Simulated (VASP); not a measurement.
# PrPb5 (P6/mmm) in VASP: a series of runs

PrPb5 is run at these levels: PBE; tasks: single point.

Program: VASP 6.6.1. These are calculated values, not measurements. Logs are shortened: lines on timing, memory, paths and dates and some standing lists are left out, and cuts for length are marked.

**1. The cell of the first run**

Symmetry: P6/mmm, No. 191, hexagonal system. Conventional cell: a = 5.950 Å, b = 5.950 Å, c = 6.598 Å, α = 90.00°, β = 90.00°, γ = 120.00°. Within 4.3 Å of Pr (site symmetry 6/mmm) lie 8 Pb at 3.30 to 3.44 Å. Pb (site symmetry -6m2) has 8 Pb at 3.30 to 3.44 Å within 4.3 Å. Pb (site symmetry -6m2) has 5 Pb at 3.30 to 3.44 Å and 3 Pr at 3.44 Å within 4.3 Å. Pb (site symmetry 6/mmm) has 2 Pr at 3.30 Å and 6 Pb at 3.44 Å within 4.3 Å.

The cell was generated, and may not be a known phase.

**2. Single point, PBE**

Input file INCAR:

```
  ALGO = Normal
  EDIFF = 1E-6
  ENCUT = 500
  GGA = PE
  GGA_COMPAT = False
  ISIF = 2
  ISMEAR = 0
  LASPH = True
  LCHARG = False
  LMAXMIX = 6
  LREAL = False
  LWAVE = False
  NBANDS = 50
  NELM = 200
  PREC = Accurate
  SIGMA = 0.2
```

Input file KPOINTS:

```
k-points
0
Gamma
  3 3 3
```

Input file POSCAR:

```
PrPb5
1.0
    5.9497918661      0.0000000000      0.0000000000
   -2.9748959330      5.1526709032      0.0000000000
    0.0000000000      0.0000000000      6.5979655864
Pr Pb
1 5
Direct
    0.0000000000      0.0000000000      0.0000000000
    0.3333333333      0.6666666667      0.5000000000
    0.6666666667      0.3333333333      0.5000000000
    0.3333333333      0.6666666667      0.0000000000
    0.6666666667      0.3333333333      0.0000000000
    0.0000000000      0.0000000000      0.5000000000
```

Potentials or basis: VASP PAW PBE potentials, release 64 (Pr_3, Pb_d), 4f in core.

Run with:

```console
$ cat potpaw_PBE.64/Pr_3/POTCAR potpaw_PBE.64/Pb_d/POTCAR > POTCAR
$ mpirun -np 1 vasp_std > vasp.out
```

OUTCAR:

```text
EDIFF = 1E-6
   ENCUT = 500
   GGA = PE
   ISIF = 2
   ISMEAR = 0
   LASPH = True
   LREAL = False
   NELM = 200
   PREC = Accurate

 ion  position               nearest neighbor table
   1  0.000  0.000  0.000-   6 3.30   6 3.30   4 3.44   5 3.44   4 3.44   5 3.44   5 3.44   4 3.44

   2  0.333  0.667  0.500-   4 3.30   4 3.30   3 3.44   6 3.44   3 3.44   6 3.44   6 3.44   3 3.44

   3  0.667  0.333  0.500-   5 3.30   5 3.30   2 3.44   6 3.44   2 3.44   6 3.44   6 3.44   2 3.44

   4  0.333  0.667  0.000-   2 3.30   2 3.30   5 3.44   1 3.44   5 3.44   1 3.44   1 3.44   5 3.44

   5  0.667  0.333  0.000-   3 3.30   3 3.30   4 3.44   1 3.44   4 3.44   1 3.44   1 3.44   4 3.44

   6  0.000  0.000  0.500-   1 3.30   1 3.30   3 3.44   2 3.44   2 3.44   3 3.44   3 3.44   2 3.44

  LATTYP: Found a hexagonal cell.
 ALAT       =     5.9497918661
 C/A-ratio  =     1.1089405705

  Lattice vectors:

 A1 = (   5.9497918661,   0.0000000000,   0.0000000000)
 A2 = (  -2.9748959330,   5.1526709032,   0.0000000000)
 A3 = (   0.0000000000,   0.0000000000,   6.5979655864)

Analysis of symmetry for initial positions (statically):
=====================================================================
 Subroutine PRICEL returns:
 Original cell was already a primitive cell.

 Routine SETGRP: Setting up the symmetry group for a
 hexagonal supercell.

 Subroutine GETGRP returns: Found 24 space group operations
 (whereof 24 operations were pure point group operations)
 out of a pool of 24 trial point group operations.

The static configuration has the point symmetry D_6h.

Analysis of symmetry for dynamics (positions and initial velocities):
=====================================================================
 Subroutine PRICEL returns:
 Original cell was already a primitive cell.

 Routine SETGRP: Setting up the symmetry group for a
 hexagonal supercell.

 Subroutine GETGRP returns: Found 24 space group operations
 (whereof 24 operations were pure point group operations)
 out of a pool of 24 trial point group operations.

The dynamic configuration has the point symmetry D_6h.

 Subroutine INISYM returns: Found 24 space group operations
 (whereof 24 operations are pure point group operations),
 and found     1 'primitive' translations

----------------------------------------------------------------------------------------

                                     Primitive cell

  volume of cell :     202.2759

  direct lattice vectors                    reciprocal lattice vectors
     5.949791866  0.000000000  0.000000000     0.168073106  0.097037053  0.000000000
    -2.974895933  5.152670903  0.000000000     0.000000000  0.194074106  0.000000000
     0.000000000  0.000000000  6.597965586     0.000000000  0.000000000  0.151561870

  length of vectors
     5.949791866  5.949791866  6.597965586     0.194074106  0.194074106  0.151561870

  position of ions in fractional coordinates (direct lattice)
     0.000000000  0.000000000  0.000000000
     0.333333333  0.666666667  0.500000000
     0.666666667  0.333333333  0.500000000
     0.333333333  0.666666667  0.000000000
     0.666666667  0.333333333  0.000000000
     0.000000000  0.000000000  0.500000000

  ion indices of the primitive-cell ions
   primitive index   ion index
                 1           1
                 2           2
                 3           3
                 4           4
                 5           5
                 6           6

----------------------------------------------------------------------------------------

 KPOINTS: k-points

Automatic generation of k-mesh.
 Grid dimensions read from file:
 generate k-points for:    3    3    3

 Generating k-lattice:

  Cartesian coordinates                     Fractional coordinates (reciprocal lattice)
     0.056024369  0.032345684  0.000000000     0.333333333  0.000000000  0.000000000
     0.000000000  0.064691369  0.000000000     0.000000000  0.333333333  0.000000000
     0.000000000  0.000000000  0.050520623     0.000000000  0.000000000  0.333333333

  Length of vectors
     0.064691369  0.064691369  0.050520623

  Shift w.r.t. Gamma in fractional coordinates (k-lattice)
     0.000000000  0.000000000  0.000000000

 Subroutine IBZKPT returns following result:
 ===========================================

 Found      6 irreducible k-points:

 Following reciprocal coordinates:
            Coordinates               Weight
  0.000000  0.000000  0.000000      1.000000
  0.333333  0.000000  0.000000      6.000000
  0.333333  0.333333  0.000000      2.000000
  0.000000  0.000000  0.333333      2.000000
  0.333333  0.000000  0.333333     12.000000
  0.333333  0.333333  0.333333      4.000000
   k-points           NKPTS =      6   k-points in BZ     NKDIM =      6   number of bands    NBANDS=     50
   number of dos      NEDOS =    301   number of ions     NIONS =      6
   total plane-waves  NPLWV = 110592
   dimension x,y,z NGX =    48 NGY =   48 NGZ =   48
   dimension x,y,z NGXF=    96 NGYF=   96 NGZF=   96
   ions per type =               1   5
   NGX,Y,Z   is equivalent  to a cutoff of  13.41, 13.41, 12.09 a.u.
   NGXF,Y,Z  is equivalent  to a cutoff of  26.82, 26.82, 24.19 a.u.
 SYSTEM =  unknown system
   PREC   = accura    normal or accurate (medium, high low for compatibility)
   ISTART =      0    job   : 0-new  1-cont  2-samecut
   ICHARG =      2    charge: 1-file 2-atom 10-const
   ISPIN  =      1    spin polarized calculation?
   LNONCOLLINEAR =      F non collinear calculations
   LSORBIT =      F    spin-orbit coupling
   LASPH  =      T    aspherical Exc in radial PAW
   ENCUT  =  500.0 eV  36.75 Ry    6.06 a.u.  10.85 10.85 12.03*2*pi/ulx,y,z
   NELM   =    200;   NELMIN=  2; NELMDL= -5     # of ELM steps
   EDIFF  = 0.1E-05   stopping-criterion for ELM
   LREAL  =      F    real-space projection
   EDIFFG = 0.1E-04   stopping-criterion for IOM
   NSW    =      0    number of steps for IOM
   IBRION =     -1    ionic relax: 0-MD 1-quasi-New 2-CG
   NFREE  =      0    steps in history (QN), initial steepest desc. (CG)
   ISIF   =      2    stress and relaxation
   ISYM   =      2    0-nonsym 1-usesym 2-fastsym
   POTIM  = 0.5000    time-step for ionic-motion
   TEBEG  =    0.0;   TEEND  =   0.0 temperature during run
   PSTRESS=    0.0 pullay stress
   NELECT =      81.0000    total number of electrons
   NUPDOWN=      -1.0000    fix difference up-down
   EMIN   =  10.00;   EMAX   =-10.00  energy-range for DOS
   EFERMI =   0.00;   METHOD = LEGACY
   ISMEAR =     0;   SIGMA  =   0.20  broadening in eV -4-tet -1-fermi 0-gaus
   EFERMI_NEDOS =   21; number of points for ismear=-14 and -15
   IALGO  =     38    algorithm
   IMIX   =      4    mixing-type and parameters
     AMIX     =   0.40;   BMIX     =  1.00
     AMIX_MAG =   1.60;   BMIX_MAG =  1.00
  volume/ion in A,a.u.               =      33.71       227.50
  Fermi-wavevector in a.u.,A,eV,Ry     =   1.206670  2.280275 19.810789  1.456052
  Thomas-Fermi vector in A             =   2.342330
   LORBIT       =      0    0 simple, 1 ext, 2 COOP (PROOUT), +10 PAW based schemes
   GGA     = PE    functional components
   LHFCALC =     F    Hartree Fock is set to
   AEXX    =    0.0000 exact exchange contribution
   IVDW    =     0    specifies the selected vdW correction
   LEPSILON=     F    determine dielectric tensor
   LRPA    =     F    only Hartree local field effects (RPA)
 non-spin polarized calculation
 Gauss-broadening in eV      SIGMA  =   0.20
  energy-cutoff  :      500.00
  volume of cell :      202.28
 maximum number of plane-waves:      5163
 NGX is ok and might be reduce to    48
   NGX = 21   NGY = 21   NGZ = 25

 number of electron      80.9999993 magnetization

 Free energy of the ion-electron system (eV)
  ---------------------------------------------------
  ext. energy  EPLUGINS =         0.00000000
  ---------------------------------------------------
  free energy    TOTEN  =       -22.61351367 eV

  energy without entropy =      -22.54358677  energy(sigma->0) =      -22.57855022

 E-fermi :   5.7149     XC(G=0):  -9.6669

 val. band max:        5.6247417278   @ k =   0.3333   0.3333   0.0000
 cond. band min:       5.7629874807   @ k =   0.3333   0.3333   0.3333
 fundamental gap:      0.1382457529
 Fermi energy:         5.7149042751

 k-point     1 :       0.0000    0.0000    0.0000
  band No.  band energies     occupation
      1     -31.4744      2.00000
      2     -13.5077      2.00000
      3     -13.5077      2.00000
      4     -13.3431      2.00000
      5     -11.4145      2.00000
      6     -11.3007      2.00000
[... 42 lines left out ...]
     49       9.6156      0.00000
     50      10.3034      0.00000

 k-point     2 :       0.3333    0.0000    0.0000
  band No.  band energies     occupation
      1     -31.4743      2.00000
      2     -13.5091      2.00000
      3     -13.4983      2.00000
      4     -13.3444      2.00000
      5     -11.3855      2.00000
      6     -11.3581      2.00000
[... 42 lines left out ...]
     49       9.0108      0.00000
     50       9.8218      0.00000

 k-point     3 :       0.3333    0.3333    0.0000
  band No.  band energies     occupation
      1     -31.4742      2.00000
      2     -13.5000      2.00000
      3     -13.5000      2.00000
      4     -13.3451      2.00000
      5     -11.3784      2.00000
      6     -11.3784      2.00000
[... 42 lines left out ...]
     49       9.3135      0.00000
     50      10.1163      0.00000

 k-point     4 :       0.0000    0.0000    0.3333
  band No.  band energies     occupation
      1     -31.4743      2.00000
      2     -13.5089      2.00000
      3     -13.5089      2.00000
      4     -13.3822      2.00000
      5     -11.3457      2.00000
      6     -11.2808      2.00000
[... 42 lines left out ...]
     49       9.0277      0.00000
     50      10.0954      0.00000

 k-point     5 :       0.3333    0.0000    0.3333
  band No.  band energies     occupation
      1     -31.4741      2.00000
      2     -13.5103      2.00000
      3     -13.4995      2.00000
      4     -13.3833      2.00000
      5     -11.3284      2.00000
      6     -11.3169      2.00000
[... 42 lines left out ...]
     49       9.2073      0.00000
     50       9.3264      0.00000

 k-point     6 :       0.3333    0.3333    0.3333
  band No.  band energies     occupation
      1     -31.4740      2.00000
      2     -13.5012      2.00000
      3     -13.5012      2.00000
      4     -13.3839      2.00000
      5     -11.3652      2.00000
      6     -11.3288      2.00000
[... 42 lines left out ...]
     49       9.2824      0.00000
     50       9.6570      0.00000

------------------------ aborting loop because EDIFF is reached ----------------------------------------

  FORCE on cell =-STRESS in cart. coord.  units (eV):
  Direction    XX          YY          ZZ          XY          YZ          ZX
  --------------------------------------------------------------------------------------
  -------------------------------------------------------------------------------------
  Total        0.2082201      0.2082201      0.2851828      0.0000000     -0.0000000      0.0000000
  in kB        1.6492597      1.6492597      2.2588623      0.0000000     -0.0000000      0.0000000
  external PRESSURE =       1.8524606 kB  Pullay stress =       0.0000000 kB

 VOLUME and BASIS-vectors are now :
 -----------------------------------------------------------------------------
  energy-cutoff  :      500.00
  volume of cell :      202.28
      direct lattice vectors                 reciprocal lattice vectors
     5.949791866  0.000000000  0.000000000     0.168073106  0.097037053  0.000000000
    -2.974895933  5.152670903  0.000000000     0.000000000  0.194074106  0.000000000
     0.000000000  0.000000000  6.597965586     0.000000000  0.000000000  0.151561870

 POSITION                                       TOTAL-FORCE (eV/Angst)
 -----------------------------------------------------------------------------------
      0.00000      0.00000      0.00000         0.000000      0.000000      0.000000
     -0.00000      3.43511      3.29898         0.000000     -0.000000      0.000000
      2.97490      1.71756      3.29898        -0.000000      0.000000      0.000000
     -0.00000      3.43511      0.00000        -0.000000      0.000000      0.000000
      2.97490      1.71756      0.00000         0.000000      0.000000     -0.000000
      0.00000      0.00000      3.29898         0.000000      0.000000      0.000000
 -----------------------------------------------------------------------------------
    total drift:                               -0.000000      0.000000      0.000000

  FREE ENERGIE OF THE ION-ELECTRON SYSTEM (eV)
  ---------------------------------------------------
  free  energy   TOTEN  =       -22.6135136702 eV

  energy  without entropy=      -22.5435867737  energy(sigma->0) =      -22.57855022
```

Wall time 46 s (1 thread of Intel Xeon 6975P-C (Granite Rapids), shared host); peak memory 0.33 GiB.

Results:

| Property | Result |
| --- | --- |
| Free energy | -22.6135 eV |
| Pressure | 0.2 GPa |
| Band gap on the k mesh | zero (an odd number of electrons rules out a gap without spin polarisation) |

Levels at points of the mesh, in eV from the Fermi level:
```csv
k point,band 39,band 40,band 41,band 42,band 43,band 44
"(0.00, 0.00, 0.00)",-1.19,-0.56,-0.41,-0.41,1.00,1.00
```

Caveat: the k points lie up to 0.41 Å⁻¹ apart, too coarse for converged energies and pressures of a metal; spin-orbit coupling is left out, which moves the levels of the heavy elements; the 4f electrons are frozen in the core, so they carry no moment and show no levels.

**3. Single point, PBE**

This run uses another cell than the first one, of 34.54 Å³/atom.

Input file INCAR:

```
ALGO     = Normal         # electronic algorithm
EDIFF    = 1E-6           # SCF threshold, eV
ENCUT    = 500            # plane-wave cutoff, eV
GGA      = PE             # functional
GGA_COMPAT= F            
ISIF     = 2              # what is computed and relaxed
ISMEAR   = 0              # smearing method
LASPH    = T              # aspherical terms in the spheres
LCHARG   = F              # write CHGCAR
LMAXMIX  = 6              # l up to which the mixer works
LREAL    = F              # projectors in reciprocal space
LWAVE    = F              # write WAVECAR
NBANDS   = 50             # bands
NELM     = 200            # most SCF steps
PREC     = Accurate       # precision mode
SIGMA    = 0.2            # smearing width, eV
```

KPOINTS is that of step 2.

Input file POSCAR:

```
PrPb5
1.0
    6.4175956651      0.0000000030      0.0000000000
   -3.2087978351      5.5578008757      0.0000000000
    0.0000000000      0.0000000000      5.8094586104
Pr Pb
1 5
Direct
    0.0000000000      0.0000000000      0.0000000000
    0.3333333333      0.6666666667      0.0000000000
    0.6666666667      0.3333333333      0.0000000000
    0.5000000000      0.0000000000      0.5000000000
    0.5000000000      0.5000000000      0.5000000000
    0.0000000000      0.5000000000      0.5000000000
```

Potentials or basis: VASP PAW PBE potentials, release 64 (Pr_3, Pb_d), 4f in core.

Run with:

```console
$ cat potpaw_PBE.64/Pr_3/POTCAR potpaw_PBE.64/Pb_d/POTCAR > POTCAR
$ mpirun -np 1 vasp_std > vasp.out
```

OUTCAR:

```text
EDIFF = 1E-6
   ENCUT = 500
   GGA = PE
   ISIF = 2
   ISMEAR = 0
   LASPH = T
   LREAL = F
   NELM = 200
   PREC = Accurate

 ion  position               nearest neighbor table
   1  0.000  0.000  0.000-   2 3.71   3 3.71   2 3.71   3 3.71   3 3.71   2 3.71
   2  0.333  0.667  0.000-   4 3.45   4 3.45   6 3.45   6 3.45   5 3.45   5 3.45   1 3.71   3 3.71
                             3 3.71   1 3.71   1 3.71   3 3.71
   3  0.667  0.333  0.000-   4 3.45   4 3.45   6 3.45   6 3.45   5 3.45   5 3.45   1 3.71   2 3.71
                             2 3.71   1 3.71   1 3.71   2 3.71
[... 511 lines left out ...]
  Total       -0.0696729     -0.0696729      0.2891374     -0.0000000      0.0000000      0.0000000
  in kB       -0.5387203     -0.5387203      2.2356504     -0.0000000      0.0000000      0.0000000
  external PRESSURE =       0.3860699 kB  Pullay stress =       0.0000000 kB

 VOLUME and BASIS-vectors are now :
 -----------------------------------------------------------------------------
  energy-cutoff  :      500.00
  volume of cell :      207.21
      direct lattice vectors                 reciprocal lattice vectors
     6.417595665  0.000000003  0.000000000     0.155821596  0.089963641  0.000000000
    -3.208797835  5.557800876  0.000000000    -0.000000000  0.179927281  0.000000000
     0.000000000  0.000000000  5.809458610     0.000000000  0.000000000  0.172133079

 POSITION                                       TOTAL-FORCE (eV/Angst)
 -----------------------------------------------------------------------------------
      0.00000      0.00000      0.00000         0.000000      0.000000      0.000000
     -0.00000      3.70520      0.00000        -0.000000      0.000000      0.000000
      3.20880      1.85260      0.00000         0.000000     -0.000000      0.000000
      3.20880      0.00000      2.90473         0.000000      0.000000      0.000000
      1.60440      2.77890      2.90473         0.000000      0.000000      0.000000
     -1.60440      2.77890      2.90473         0.000000      0.000000      0.000000
 -----------------------------------------------------------------------------------
    total drift:                               -0.000000      0.000000     -0.000000

  FREE ENERGIE OF THE ION-ELECTRON SYSTEM (eV)
  ---------------------------------------------------
  free  energy   TOTEN  =       -22.6862878781 eV

  energy  without entropy=      -22.5760654284  energy(sigma->0) =      -22.63117665
```

It took 41 s on 1 thread of Intel Xeon 6975P-C (Granite Rapids), shared host; peak memory 0.31 GiB.

What came out:

| Quantity | Value |
| --- | --- |
| Free energy | -22.6863 eV |
| Pressure | 0.0 GPa |
| Band gap on the k mesh | zero (an odd number of electrons rules out a gap without spin polarisation) |

Caveat: the k points lie up to 0.38 Å⁻¹ apart, too coarse for converged energies and pressures of a metal; spin-orbit coupling is left out, which moves the levels of the heavy elements; the 4f electrons are frozen in the core, so they carry no moment and show no levels. Spin polarisation is off, so any magnetic state and its effect on volume and gap are missing.

The gap in the log of VASP goes by the Fermi energy; the results here count the filled bands.